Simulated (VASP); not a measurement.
# HfS3 (P2_1/m) in VASP: single point with r2SCAN

Aim: the single point of HfS3 with r2SCAN.

All numbers are computed with VASP 6.6.1; they aren't measurements. Logs are shortened: lines on timing, memory, paths and dates and some standing lists are left out, and cuts for length are marked.

### 1 The cell of the first run

Symmetry: P2_1/m, No. 11, monoclinic system. The conventional cell has a = 5.143 Å, b = 3.609 Å, c = 9.226 Å, α = 90.00°, β = 97.45°, γ = 90.00°. Hf (site symmetry m) has 8 S at 2.59 to 2.73 Å within 3.4 Å. Within 2.8 Å of S (site symmetry m) lie 1 S at 2.08 Å and 2 Hf at 2.60 Å. Within 3.7 Å of S (site symmetry m) lie 4 Hf at 2.59 to 2.73 Å and 12 S at 3.28 to 3.61 Å. S (site symmetry m) has 1 S at 2.08 Å and 2 Hf at 2.60 Å within 2.8 Å.

### 2 Single point, r2SCAN

Input file POSCAR:

```
HfS3
1.0
    5.1425394580      0.0000000000      0.0033734013
    0.0000000000      3.6087176405      0.0000000000
   -1.2019125956      0.0000000000      9.1473063927
Hf S
2 6
Direct
    0.2850354207      0.7500000000      0.6507887152
    0.7149645793      0.2500000000      0.3492112848
    0.8770427217      0.7500000000      0.1792136514
    0.1229572783      0.2500000000      0.8207863486
    0.2379595449      0.2500000000      0.4483635648
    0.7620404551      0.7500000000      0.5516364352
    0.5268637372      0.2500000000      0.8205554713
    0.4731362628      0.7500000000      0.1794445287
```

Input file INCAR.step1:

```
  PREC = Accurate
  ENCUT = 520
  ISMEAR = 0
  SIGMA = 0.02
  LREAL = False
  LASPH = True
  NELM = 80
  NBANDS = 38
  GGA = PE
  ALGO = Normal
  EDIFF = 1E-4
  LWAVE = True
  LCHARG = False
```

Input file INCAR.step2:

```
  PREC = Accurate
  ENCUT = 520
  EDIFF = 1E-6
  ISMEAR = 0
  SIGMA = 0.02
  LREAL = False
  LASPH = True
  NELM = 80
  ALGO = Normal
  ISIF = 2
  LWAVE = False
  LCHARG = False
  METAGGA = R2SCAN
  LMIXTAU = True
  NBANDS = 38
  ISTART = 1
```

Input file KPOINTS:

```
regular mesh
0
Gamma
  6 8 4
```

Potentials or basis: VASP PAW PBE potentials, release 64 (Hf_pv, S).

Command:

```console
$ cat potpaw_PBE.64/Hf_pv/POTCAR potpaw_PBE.64/S/POTCAR > POTCAR
$ cp INCAR.step1 INCAR
$ mpirun -np 1 vasp_std > vasp.out
$ cp INCAR.step2 INCAR
$ mpirun -np 1 vasp_std > vasp.out
```

OUTCAR:

```text
PREC = Accurate
   ENCUT = 520
   EDIFF = 1E-6
   ISMEAR = 0
   LREAL = False
   LASPH = True
   NELM = 80
   ISIF = 2
   METAGGA = R2SCAN
   ISTART = 1

 ion  position               nearest neighbor table
   1  0.285  0.750  0.651-   5 2.59   5 2.59   4 2.60   4 2.60   7 2.60   7 2.60   6 2.73   6 2.73

   2  0.715  0.250  0.349-   6 2.59   6 2.59   3 2.60   3 2.60   8 2.60   8 2.60   5 2.73   5 2.73

   3  0.877  0.750  0.179-   8 2.08   2 2.60   2 2.60
   4  0.123  0.250  0.821-   7 2.08   1 2.60   1 2.60
   5  0.238  0.250  0.448-   1 2.59   1 2.59   2 2.73   2 2.73
   6  0.762  0.750  0.552-   2 2.59   2 2.59   1 2.73   1 2.73
   7  0.527  0.250  0.821-   4 2.08   1 2.60   1 2.60
   8  0.473  0.750  0.179-   3 2.08   2 2.60   2 2.60

  LATTYP: Found a simple monoclinic cell.
 ALAT       =     5.1425405644
 B/A-ratio  =     0.7017382936
 C/A-ratio  =     1.7940415194
 COS(beta)  =    -0.1296250594

  Lattice vectors:

 A1 = (   5.1425394580,   0.0000000000,   0.0033734013)
 A2 = (   0.0000000000,   3.6087176405,   0.0000000000)
 A3 = (  -1.2019125956,   0.0000000000,   9.1473063927)

Analysis of symmetry for initial positions (statically):
=====================================================================
 Subroutine PRICEL returns:
 Original cell was already a primitive cell.

 Routine SETGRP: Setting up the symmetry group for a
 simple monoclinic supercell.

 Subroutine GETGRP returns: Found  4 space group operations
 (whereof  2 operations were pure point group operations)
 out of a pool of  4 trial point group operations.

The static configuration has the point symmetry S_2 .
 The point group associated with its full space group is C_2h.

Analysis of symmetry for dynamics (positions and initial velocities):
=====================================================================
 Subroutine PRICEL returns:
 Original cell was already a primitive cell.

 Routine SETGRP: Setting up the symmetry group for a
 simple monoclinic supercell.

 Subroutine GETGRP returns: Found  4 space group operations
 (whereof  2 operations were pure point group operations)
 out of a pool of  4 trial point group operations.

The dynamic configuration has the point symmetry S_2 .
 The point group associated with its full space group is C_2h.

 Subroutine INISYM returns: Found  4 space group operations
 (whereof  2 operations are pure point group operations),
 and found     1 'primitive' translations

----------------------------------------------------------------------------------------

                                     Primitive cell

  volume of cell :     169.7701

  direct lattice vectors                    reciprocal lattice vectors
     5.142539458  0.000000000  0.003373401     0.194439697  0.000000000  0.025548452
     0.000000000  3.608717641  0.000000000     0.000000000  0.277106745  0.000000000
    -1.201912596  0.000000000  9.147306393    -0.000071707  0.000000000  0.109312378

  length of vectors
     5.142540564  3.608717641  9.225931288     0.196110987  0.277106745  0.109312402

  position of ions in fractional coordinates (direct lattice)
     0.285035421  0.750000000  0.650788715
     0.714964579  0.250000000  0.349211285
     0.877042722  0.750000000  0.179213651
     0.122957278  0.250000000  0.820786349
     0.237959545  0.250000000  0.448363565
     0.762040455  0.750000000  0.551636435
     0.526863737  0.250000000  0.820555471
     0.473136263  0.750000000  0.179444529

  ion indices of the primitive-cell ions
   primitive index   ion index
                 1           1
                 2           2
                 3           3
                 4           4
                 5           5
                 6           6
                 7           7
                 8           8

----------------------------------------------------------------------------------------

 KPOINTS: regular mesh

Automatic generation of k-mesh.
 Grid dimensions read from file:
 generate k-points for:    6    8    4

 Generating k-lattice:

  Cartesian coordinates                     Fractional coordinates (reciprocal lattice)
     0.032406616  0.000000000  0.004258075     0.166666667  0.000000000  0.000000000
     0.000000000  0.034638343  0.000000000     0.000000000  0.125000000  0.000000000
    -0.000017927  0.000000000  0.027328095     0.000000000  0.000000000  0.250000000

  Length of vectors
     0.032685165  0.034638343  0.027328100

  Shift w.r.t. Gamma in fractional coordinates (k-lattice)
     0.000000000  0.000000000  0.000000000

 Subroutine IBZKPT returns following result:
 ===========================================

 Found     70 irreducible k-points:

 Following reciprocal coordinates:
            Coordinates               Weight
  0.000000  0.000000  0.000000      1.000000
  0.166667  0.000000 -0.000000      2.000000
  0.333333  0.000000 -0.000000      2.000000
  0.500000  0.000000 -0.000000      1.000000
  0.000000  0.125000  0.000000      2.000000
  0.166667  0.125000 -0.000000      4.000000
[... 16 lines left out ...]
  0.333333  0.000000  0.250000      2.000000
  0.500000  0.000000  0.250000      2.000000
 [... further k-points ...]
   k-points           NKPTS =     70   k-points in BZ     NKDIM =     70   number of bands    NBANDS=     38
   number of dos      NEDOS =    301   number of ions     NIONS =      8
   total plane-waves  NPLWV =  78400
   dimension x,y,z NGX =    40 NGY =   28 NGZ =   70
   dimension x,y,z NGXF=    80 NGYF=   56 NGZF=  140
   ions per type =               2   6
   NGX,Y,Z   is equivalent  to a cutoff of  12.93, 12.90, 12.61 a.u.
   NGXF,Y,Z  is equivalent  to a cutoff of  25.86, 25.80, 25.23 a.u.
 SYSTEM =  unknown system
   PREC   = accura    normal or accurate (medium, high low for compatibility)
   ISTART =      1    job   : 0-new  1-cont  2-samecut
   ICHARG =      0    charge: 1-file 2-atom 10-const
   ISPIN  =      1    spin polarized calculation?
   LNONCOLLINEAR =      F non collinear calculations
   LSORBIT =      F    spin-orbit coupling
   LASPH  =      T    aspherical Exc in radial PAW
   ENCUT  =  520.0 eV  38.22 Ry    6.18 a.u.   9.56  6.71 17.15*2*pi/ulx,y,z
   NELM   =     80;   NELMIN=  2; NELMDL=  0     # of ELM steps
   EDIFF  = 0.1E-05   stopping-criterion for ELM
   LREAL  =      F    real-space projection
   EDIFFG = 0.1E-04   stopping-criterion for IOM
   NSW    =      0    number of steps for IOM
   IBRION =     -1    ionic relax: 0-MD 1-quasi-New 2-CG
   NFREE  =      0    steps in history (QN), initial steepest desc. (CG)
   ISIF   =      2    stress and relaxation
   ISYM   =      2    0-nonsym 1-usesym 2-fastsym
   POTIM  = 0.5000    time-step for ionic-motion
   TEBEG  =    0.0;   TEEND  =   0.0 temperature during run
   PSTRESS=    0.0 pullay stress
   NELECT =      56.0000    total number of electrons
   NUPDOWN=      -1.0000    fix difference up-down
   EMIN   =  10.00;   EMAX   =-10.00  energy-range for DOS
   EFERMI =   0.00;   METHOD = LEGACY
   ISMEAR =     0;   SIGMA  =   0.02  broadening in eV -4-tet -1-fermi 0-gaus
   EFERMI_NEDOS =   21; number of points for ismear=-14 and -15
   IALGO  =     38    algorithm
   IMIX   =      4    mixing-type and parameters
     AMIX     =   0.40;   BMIX     =  1.00
     AMIX_MAG =   1.60;   BMIX_MAG =  1.00
  volume/ion in A,a.u.               =      21.22       143.21
  Fermi-wavevector in a.u.,A,eV,Ry     =   1.131142  2.137548 17.408411  1.279482
  Thomas-Fermi vector in A             =   2.267840
   LORBIT       =      0    0 simple, 1 ext, 2 COOP (PROOUT), +10 PAW based schemes
   METAGGA = R2SCAN    functional components
   LHFCALC =     F    Hartree Fock is set to
   AEXX    =    0.0000 exact exchange contribution
   IVDW    =     0    specifies the selected vdW correction
   LEPSILON=     F    determine dielectric tensor
   LRPA    =     F    only Hartree local field effects (RPA)
 non-spin polarized calculation
 Gauss-broadening in eV      SIGMA  =   0.02
  energy-cutoff  :      520.00
  volume of cell :      169.77
 maximum number of plane-waves:      4600
 NGX is ok and might be reduce to    40
   NGX = 19   NGY = 13   NGZ = 35

 number of electron      55.9999999 magnetization

 Free energy of the ion-electron system (eV)
  ---------------------------------------------------
  ext. energy  EPLUGINS =         0.00000000
  ---------------------------------------------------
  free energy    TOTEN  =      -149.48671299 eV

  energy without entropy =     -149.48671299  energy(sigma->0) =     -149.48671299

 E-fermi :   3.6764     XC(G=0): -10.2418

 val. band max:        3.5080412269   @ k =   0.0000   0.0000   0.0000
 cond. band min:       4.9959618090   @ k =   0.0000   0.0000   0.5000
 fundamental gap:      1.4879205822
 Fermi energy:         3.6763616503

 k-point     1 :       0.0000    0.0000    0.0000
  band No.  band energies     occupation
      1     -28.1519      2.00000
      2     -28.1255      2.00000
      3     -28.0332      2.00000
      4     -28.0262      2.00000
      5     -27.9723      2.00000
      6     -27.9544      2.00000
[... 30 lines left out ...]
     37       8.5279      0.00000
     38       8.9843      0.00000

 k-point     2 :       0.1667    0.0000   -0.0000
  band No.  band energies     occupation
      1     -28.1504      2.00000
      2     -28.1275      2.00000
      3     -28.0327      2.00000
      4     -28.0267      2.00000
      5     -27.9718      2.00000
      6     -27.9563      2.00000
[... 30 lines left out ...]
     37       8.6553      0.00000
     38       8.9870      0.00000

 k-point     3 :       0.3333    0.0000   -0.0000
  band No.  band energies     occupation
      1     -28.1460      2.00000
      2     -28.1329      2.00000
      3     -28.0313      2.00000
      4     -28.0279      2.00000
      5     -27.9700      2.00000
      6     -27.9611      2.00000
[... 30 lines left out ...]
     37       8.8475      0.00000
[... 781 lines left out ...]
 k-point    23 :       0.3333    0.0000    0.2500
  band No.  band energies     occupation
      1     -28.1460      2.00000
      2     -28.1329      2.00000
      3     -28.0313      2.00000
      4     -28.0279      2.00000
      5     -27.9700      2.00000
      6     -27.9611      2.00000
[... 30 lines left out ...]
     37       8.8447      0.00000
     38       9.0378      0.00000

 k-point    24 :       0.5000    0.0000    0.2500
  band No.  band energies     occupation
      1     -28.1398      2.00000
      2     -28.1395      2.00000
      3     -28.0296      2.00000
      4     -28.0296      2.00000
      5     -27.9664      2.00000
      6     -27.9662      2.00000
[... 30 lines left out ...]
     37       8.8347      0.00000
     38       8.8918      0.00000

 [... further k-points ...]
[... 5 lines left out ...]
  --------------------------------------------------------------------------------------
  -------------------------------------------------------------------------------------
  Total       -1.0081583     -0.8688405     -0.7633162      0.0000000      0.0000000      0.0003984
  in kB       -9.5143283     -8.1995390     -7.2036708      0.0000000      0.0000000      0.0037597
  external PRESSURE =      -8.3058460 kB  Pullay stress =       0.0000000 kB

 VOLUME and BASIS-vectors are now :
 -----------------------------------------------------------------------------
  energy-cutoff  :      520.00
  volume of cell :      169.77
      direct lattice vectors                 reciprocal lattice vectors
     5.142539458  0.000000000  0.003373401     0.194439697  0.000000000  0.025548452
     0.000000000  3.608717641  0.000000000     0.000000000  0.277106745  0.000000000
    -1.201912596  0.000000000  9.147306393    -0.000071707  0.000000000  0.109312378

 POSITION                                       TOTAL-FORCE (eV/Angst)
 -----------------------------------------------------------------------------------
      0.68361      2.70654      5.95393        -0.001187     -0.000000      0.013279
      3.25701      0.90218      3.19675         0.001187      0.000000     -0.013279
      4.29483      2.70654      1.64228        -0.154821      0.000000      0.058784
     -0.35420      0.90218      7.50840         0.154821      0.000000     -0.058784
      0.68482      0.90218      4.10212         0.000218      0.000000      0.050226
      3.25580      2.70654      5.04856        -0.000218      0.000000     -0.050226
      1.72318      0.90218      7.50765        -0.154149      0.000000     -0.058285
      2.21745      2.70654      1.64303         0.154149      0.000000      0.058285
 -----------------------------------------------------------------------------------
    total drift:                               -0.000000      0.000000      0.000000

  FREE ENERGIE OF THE ION-ELECTRON SYSTEM (eV)
  ---------------------------------------------------
  free  energy   TOTEN  =      -149.4867129906 eV

  energy  without entropy=     -149.4867129906  energy(sigma->0) =     -149.48671299
```

Wall time 13 min (1 thread of AMD EPYC 9R45 (Zen 5), shared host); peak memory 0.49 GiB.

What came out:

* Free energy: -149.4867 eV
* Pressure: -0.8 GPa
* Largest force: 0.166 eV/Å
* Band gap on the k mesh: 1.49 eV (least direct gap 1.52 eV)

Forces on the atoms (eV/Å):
```
Hf  -0.001  0.000  0.013
Hf   0.001  0.000 -0.013
S   -0.155  0.000  0.059
S    0.155  0.000 -0.059
S    0.000  0.000  0.050
S    0.000  0.000 -0.050
S   -0.154  0.000 -0.058
S    0.154  0.000  0.058
```

Levels at points of the mesh, in eV from the valence-band top:
```tsv
k point	band 26	band 27	band 28	band 29	band 30	band 31
(0.00, 0.00, 0.00)	-0.26	-0.17	0.00	1.56	2.20	4.10
(0.50, 0.00, 0.00)	-0.22	-0.21	-0.17	1.82	2.01	2.21
(0.00, 0.50, 0.00)	-1.87	-0.77	-0.77	4.05	4.05	4.46
(0.50, 0.50, 0.00)	-1.64	-0.97	-0.97	2.17	2.17	3.93
(0.00, 0.00, 0.50)	-0.27	-0.21	-0.03	1.49	2.29	4.08
(0.50, 0.00, 0.50)	-0.52	-0.25	-0.22	1.82	2.00	2.23
(0.00, 0.50, 0.50)	-1.91	-0.77	-0.77	4.07	4.07	4.49
(0.50, 0.50, 0.50)	-1.58	-1.06	-1.06	2.18	2.18	3.99
```

Caveat: the PAW data sets were made with another functional, which shifts forces and pressure a little; spin-orbit coupling is left out, which moves the levels of the heavy elements. A k mesh can miss the band edges.
